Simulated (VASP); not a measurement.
# Ni in VASP: further runs

Ni is run at these levels: r2SCAN; tasks: single point, relaxation of cell and atoms.

Everything below comes from runs of VASP 6.6.1. Logs are shortened: lines on timing, memory, paths and dates and some standing lists are left out, and cuts for length are marked.

## Step 1: The cell of the first run

The structure is cubic, space group Fm-3m (No. 225). The conventional cell has a = 3.466 Å, b = 3.466 Å, c = 3.466 Å, α = 90.00°, β = 90.00°, γ = 90.00°. Within 3.2 Å of Ni (site symmetry m-3m) lie 12 Ni at 2.45 Å.

## Step 2: Single point, r2SCAN

Contents of POSCAR:

```
Ni
1.0
    0.0000000000      1.7330608651      1.7330608651
    1.7330608651      0.0000000000      1.7330608651
    1.7330608651      1.7330608651      0.0000000000
Ni
1
Direct
    0.0000000000      0.0000000000      0.0000000000
```

Contents of INCAR.step1:

```
PREC = Accurate
ENCUT = 520
ISMEAR = 1
SIGMA = 0.3
LREAL = False
LASPH = True
NELM = 100
NBANDS = 11
GGA = PE
ALGO = Normal
EDIFF = 1E-4
LWAVE = True
LCHARG = False
```

Contents of INCAR.step2:

```
PREC = Accurate
ENCUT = 520
EDIFF = 1E-7
ISMEAR = 1
SIGMA = 0.3
LREAL = False
LASPH = True
NELM = 100
ALGO = Normal
ISIF = 2
LWAVE = False
LCHARG = True
METAGGA = R2SCAN
LMIXTAU = True
LELF = True
LVHAR = True
NBANDS = 11
ISTART = 1
```

Contents of KPOINTS:

```
Automatic mesh
0
Gamma
  15 15 15
```

Potentials or basis: VASP PAW PBE potentials, release 64 (Ni).

Command:

```
$ cat potpaw_PBE.64/Ni/POTCAR > POTCAR
$ cp INCAR.step1 INCAR
$ mpirun -np 1 vasp_std > vasp.out
$ cp INCAR.step2 INCAR
$ mpirun -np 1 vasp_std > vasp.out
```

OUTCAR:

```text
PREC = Accurate
   ENCUT = 520
   EDIFF = 1E-7
   ISMEAR = 1
   LREAL = False
   LASPH = True
   NELM = 100
   ISIF = 2
   METAGGA = R2SCAN
   ISTART = 1

 ion  position               nearest neighbor table
   1  0.000  0.000  0.000-

  LATTYP: Found a face centered cubic cell.
 ALAT       =     3.4661217302

  Lattice vectors:

 A1 = (   0.0000000000,   1.7330608651,   1.7330608651)
 A2 = (   1.7330608651,   0.0000000000,   1.7330608651)
 A3 = (   1.7330608651,   1.7330608651,   0.0000000000)

Analysis of symmetry for initial positions (statically):
=====================================================================
 Subroutine PRICEL returns:
 Original cell was already a primitive cell.

 Routine SETGRP: Setting up the symmetry group for a
 face centered cubic supercell.

 Subroutine GETGRP returns: Found 48 space group operations
 (whereof 48 operations were pure point group operations)
 out of a pool of 48 trial point group operations.

The static configuration has the point symmetry O_h .

Analysis of symmetry for dynamics (positions and initial velocities):
=====================================================================
 Subroutine PRICEL returns:
 Original cell was already a primitive cell.

 Routine SETGRP: Setting up the symmetry group for a
 face centered cubic supercell.

 Subroutine GETGRP returns: Found 48 space group operations
 (whereof 48 operations were pure point group operations)
 out of a pool of 48 trial point group operations.

The dynamic configuration has the point symmetry O_h .

 Subroutine INISYM returns: Found 48 space group operations
 (whereof 48 operations are pure point group operations),
 and found     1 'primitive' translations

----------------------------------------------------------------------------------------

                                     Primitive cell

  volume of cell :      10.4105

  direct lattice vectors                    reciprocal lattice vectors
     0.000000000  1.733060865  1.733060865    -0.288506890  0.288506890  0.288506890
     1.733060865  0.000000000  1.733060865     0.288506890 -0.288506890  0.288506890
     1.733060865  1.733060865  0.000000000     0.288506890  0.288506890 -0.288506890

  length of vectors
     2.450918180  2.450918180  2.450918180     0.499708591  0.499708591  0.499708591

  position of ions in fractional coordinates (direct lattice)
     0.000000000  0.000000000  0.000000000

  ion indices of the primitive-cell ions
   primitive index   ion index
                 1           1

----------------------------------------------------------------------------------------

 KPOINTS: Automatic mesh

Automatic generation of k-mesh.
 Grid dimensions read from file:
 generate k-points for:   15   15   15

 Generating k-lattice:

  Cartesian coordinates                     Fractional coordinates (reciprocal lattice)
    -0.019233793  0.019233793  0.019233793     0.066666667  0.000000000  0.000000000
     0.019233793 -0.019233793  0.019233793     0.000000000  0.066666667  0.000000000
     0.019233793  0.019233793 -0.019233793     0.000000000  0.000000000  0.066666667

  Length of vectors
     0.033313906  0.033313906  0.033313906

  Shift w.r.t. Gamma in fractional coordinates (k-lattice)
     0.000000000  0.000000000  0.000000000

 Subroutine IBZKPT returns following result:
 ===========================================

 Found    120 irreducible k-points:

 Following reciprocal coordinates:
            Coordinates               Weight
  0.000000  0.000000  0.000000      1.000000
  0.066667  0.000000  0.000000      8.000000
  0.133333  0.000000  0.000000      8.000000
  0.200000  0.000000  0.000000      8.000000
  0.266667  0.000000  0.000000      8.000000
  0.333333  0.000000  0.000000      8.000000
[... 16 lines left out ...]
  0.133333  0.133333  0.000000      6.000000
  0.200000  0.133333  0.000000     24.000000
 [... further k-points ...]
   k-points           NKPTS =    120   k-points in BZ     NKDIM =    120   number of bands    NBANDS=     11
   number of dos      NEDOS =    301   number of ions     NIONS =      1
   total plane-waves  NPLWV =   5832
   dimension x,y,z NGX =    18 NGY =   18 NGZ =   18
   dimension x,y,z NGXF=    36 NGYF=   36 NGZF=   36
   ions per type =               1
   NGX,Y,Z   is equivalent  to a cutoff of  12.21, 12.21, 12.21 a.u.
   NGXF,Y,Z  is equivalent  to a cutoff of  24.42, 24.42, 24.42 a.u.
 SYSTEM =  unknown system
   PREC   = accura    normal or accurate (medium, high low for compatibility)
   ISTART =      1    job   : 0-new  1-cont  2-samecut
   ICHARG =      0    charge: 1-file 2-atom 10-const
   ISPIN  =      1    spin polarized calculation?
   LNONCOLLINEAR =      F non collinear calculations
   LSORBIT =      F    spin-orbit coupling
   LASPH  =      T    aspherical Exc in radial PAW
   ENCUT  =  520.0 eV  38.22 Ry    6.18 a.u.   4.56  4.56  4.56*2*pi/ulx,y,z
   NELM   =    100;   NELMIN=  2; NELMDL=  0     # of ELM steps
   EDIFF  = 0.1E-06   stopping-criterion for ELM
   LREAL  =      F    real-space projection
   EDIFFG = 0.1E-05   stopping-criterion for IOM
   NSW    =      0    number of steps for IOM
   IBRION =     -1    ionic relax: 0-MD 1-quasi-New 2-CG
   NFREE  =      0    steps in history (QN), initial steepest desc. (CG)
   ISIF   =      2    stress and relaxation
   ISYM   =      2    0-nonsym 1-usesym 2-fastsym
   POTIM  = 0.5000    time-step for ionic-motion
   TEBEG  =    0.0;   TEEND  =   0.0 temperature during run
   PSTRESS=    0.0 pullay stress
   NELECT =      10.0000    total number of electrons
   NUPDOWN=      -1.0000    fix difference up-down
   EMIN   =  10.00;   EMAX   =-10.00  energy-range for DOS
   EFERMI =   0.00;   METHOD = LEGACY
   ISMEAR =     1;   SIGMA  =   0.30  broadening in eV -4-tet -1-fermi 0-gaus
   EFERMI_NEDOS =   21; number of points for ismear=-14 and -15
   IALGO  =     38    algorithm
   IMIX   =      4    mixing-type and parameters
     AMIX     =   0.40;   BMIX     =  1.00
     AMIX_MAG =   1.60;   BMIX_MAG =  1.00
  volume/ion in A,a.u.               =      10.41        70.25
  Fermi-wavevector in a.u.,A,eV,Ry     =   1.615292  3.052459 35.499885  2.609168
  Thomas-Fermi vector in A             =   2.710063
   LORBIT       =      0    0 simple, 1 ext, 2 COOP (PROOUT), +10 PAW based schemes
   METAGGA = R2SCAN    functional components
   LHFCALC =     F    Hartree Fock is set to
   AEXX    =    0.0000 exact exchange contribution
   IVDW    =     0    specifies the selected vdW correction
   LEPSILON=     F    determine dielectric tensor
   LRPA    =     F    only Hartree local field effects (RPA)
 non-spin polarized calculation
 Methfessel and Paxton  Order N= 1 SIGMA  =   0.30
  energy-cutoff  :      520.00
  volume of cell :       10.41
 maximum number of plane-waves:       295
   NGX =  9   NGY =  9   NGZ =  9

 number of electron       9.9999995 magnetization

 Free energy of the ion-electron system (eV)
  ---------------------------------------------------
  ext. energy  EPLUGINS =         0.00000000
  ---------------------------------------------------
  free energy    TOTEN  =       -11.83632956 eV

  energy without entropy =      -11.81928890  energy(sigma->0) =      -11.83064934

 E-fermi :   9.6125     XC(G=0): -14.6564

 val. band max:        9.5981881879   @ k =   0.4667   0.1333   0.0000
 cond. band min:       9.6138326269   @ k =  -0.4667   0.2667   0.0000
 fundamental gap:      0.0156444390
 Fermi energy:         9.6125021892

 k-point     1 :       0.0000    0.0000    0.0000
  band No.  band energies     occupation
      1       0.1304      2.00000
      2       7.6126      2.00000
      3       7.6127      2.00000
      4       7.6127      2.00000
      5       8.7269      2.00024
      6       8.7269      2.00024
      7      34.7574      0.00000
      8      39.4311      0.00000
      9      39.4311      0.00000
     10      39.4313      0.00000
     11      42.3367      0.00000

 k-point     2 :       0.0667    0.0000    0.0000
  band No.  band energies     occupation
      1       0.3171      2.00000
      2       7.5592      2.00000
      3       7.6555      2.00000
      4       7.6555      2.00000
      5       8.7086      2.00017
      6       8.7086      2.00017
      7      34.1920      0.00000
      8      37.2930      0.00000
      9      38.9887      0.00000
     10      38.9888      0.00000
     11      42.9777      0.00000

 k-point     3 :       0.1333    0.0000    0.0000
  band No.  band energies     occupation
      1       0.8654      2.00000
      2       7.4196      2.00000
      3       7.7562      2.00000
      4       7.7563      2.00000
      5       8.6809      2.00010
      6       8.6809      2.00010
      7      31.5644      0.00000
      8      35.9926      0.00000
      9      38.2245      0.00000
     10      38.2246      0.00000
     11      43.5984      0.00000

 k-point     4 :       0.2000    0.0000    0.0000
  band No.  band energies     occupation
      1       1.7328      2.00000
      2       7.2572      2.00000
      3       7.8267      2.00000
      4       7.8268      2.00000
      5       8.7279      2.00025
      6       8.7279      2.00025
      7      28.0139      0.00000
      8      35.4392      0.00000
      9      37.5518      0.00000
     10      37.5519      0.00000
     11      43.7384      0.00000

 k-point     5 :       0.2667    0.0000    0.0000
  band No.  band energies     occupation
      1       2.8163      2.00000
      2       7.1890      2.00000
      3       7.7890      2.00000
      4       7.7891      2.00000
      5       8.9158      2.00494
      6       8.9159      2.00494
      7      24.5059      0.00000
      8      34.7978      0.00000
      9      37.0532      0.00000
     10      37.0533      0.00000
     11      42.5526      0.00000
[... 211 lines left out ...]
 k-point    21 :      -0.1333    0.0667    0.0000
  band No.  band energies     occupation
      1       1.2803      2.00000
      2       7.3020      2.00000
      3       7.8191      2.00000
      4       7.8397      2.00000
      5       8.5374      2.00000
      6       8.8183      2.00117
      7      30.5010      0.00000
      8      33.6201      0.00000
      9      37.9104      0.00000
     10      40.1575      0.00000
     11      41.7727      0.00000

 k-point    22 :      -0.0667    0.0667    0.0000
  band No.  band energies     occupation
      1       0.6244      2.00000
      2       7.4635      2.00000
      3       7.7184      2.00000
      4       7.7351      2.00000
      5       8.6206      2.00003
      6       8.7496      2.00037
      7      33.2689      0.00000
      8      35.2395      0.00000
      9      37.9576      0.00000
     10      40.0980      0.00000
     11      42.5028      0.00000

 k-point    23 :       0.1333    0.1333    0.0000
  band No.  band energies     occupation
      1       1.1056      2.00000
      2       7.2484      2.00000
      3       7.8959      2.00000
      4       7.8959      2.00000
      5       8.4120      2.00000
      6       8.8527      2.00200
      7      33.3410      0.00000
      8      34.9710      0.00000
      9      34.9711      0.00000
     10      36.0021      0.00000
     11      43.6500      0.00000

 k-point    24 :       0.2000    0.1333    0.0000
  band No.  band energies     occupation
      1       1.7411      2.00000
      2       7.0680      2.00000
      3       7.9768      2.00000
      4       8.0300      2.00000
      5       8.3659      2.00000
      6       8.9256      2.00562
      7      30.8658      0.00000
      8      33.7923      0.00000
      9      33.8989      0.00000
     10      36.4332      0.00000
     11      41.8511      0.00000

 [... further k-points ...]
[... 5 lines left out ...]
  --------------------------------------------------------------------------------------
  -------------------------------------------------------------------------------------
  Total        0.0056803      0.0056803      0.0056803     -0.0000000      0.0000000     -0.0000000
  in kB        0.8741961      0.8741961      0.8741961     -0.0000000      0.0000000     -0.0000000
  external PRESSURE =       0.8741961 kB  Pullay stress =       0.0000000 kB

 VOLUME and BASIS-vectors are now :
 -----------------------------------------------------------------------------
  energy-cutoff  :      520.00
  volume of cell :       10.41
      direct lattice vectors                 reciprocal lattice vectors
     0.000000000  1.733060865  1.733060865    -0.288506890  0.288506890  0.288506890
     1.733060865  0.000000000  1.733060865     0.288506890 -0.288506890  0.288506890
     1.733060865  1.733060865  0.000000000     0.288506890  0.288506890 -0.288506890

 POSITION                                       TOTAL-FORCE (eV/Angst)
 -----------------------------------------------------------------------------------
      0.00000      0.00000      0.00000        -0.000000     -0.000000     -0.000000
 -----------------------------------------------------------------------------------
    total drift:                                0.000000     -0.000000     -0.000000

  FREE ENERGIE OF THE ION-ELECTRON SYSTEM (eV)
  ---------------------------------------------------
  free  energy   TOTEN  =       -11.8363295630 eV

  energy  without entropy=      -11.8192888969  energy(sigma->0) =      -11.83064934
```

Run time: 36 s. Hardware: 1 thread of Intel Xeon 6975P-C (Granite Rapids), shared host; peak memory 0.12 GiB.

What came out:

```yaml
Free_energy: -11.8363 eV
Pressure: 0.1 GPa
Band_gap_on_the_k_mesh: zero (bands 5 and 6 overlap by 1.11 eV)
```

Caveat: so wide a smearing shifts energies and pressures; the PAW data sets were made with another functional, which shifts forces and pressure a little; the run has no spin polarisation.

(Part 1 of 2 ends here.)
